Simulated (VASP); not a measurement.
Here is a VASP 6.6.1 calculation.

File INCAR:

```
  ALGO = Normal
  EDIFF = 1E-6
  ENCUT = 520
  GGA = PS
  ISIF = 2
  ISMEAR = -1
  LASPH = True
  LCHARG = False
  LREAL = False
  LWAVE = False
  NBANDS = 17
  NELM = 80
  PREC = Accurate
  SIGMA = 0.001
```

File KPOINTS:

```
k-points
0
Gamma
  10 10 8
```

Contents of POSCAR:

```
BiP
1.0
    3.8503612769      0.0000000000      0.0000000000
   -1.9251806384      3.3345106795      0.0000000000
    0.0000000000      0.0000000000      3.7439277789
Bi P
1 1
Direct
    0.0000000000      0.0000000000      0.0000000000
    0.6666666667      0.3333333333      0.5000000000
```

Potentials or basis: VASP PAW PBE potentials, release 64 (Bi_d, P).

Command:

```sh
$ cat potpaw_PBE.64/Bi_d/POTCAR potpaw_PBE.64/P/POTCAR > POTCAR
$ mpirun -np 1 vasp_std > vasp.out
```

(1) What does it give for the band gap on the k mesh?

(2) Predict the pressure.

Results:

(1) zero (bands 10 and 11 overlap by 3.09 eV).

(2) -0.1 GPa.

Caveat: the PAW data sets were made with another functional, which shifts forces and pressure a little; spin-orbit coupling is left out, which moves the levels of the heavy elements.

Timing: the PBEsol single point behind this (2 atoms in its input) took 19 s of wall time on one MPI rank of Intel Xeon 8481C. The host was shared, so the time is rough.
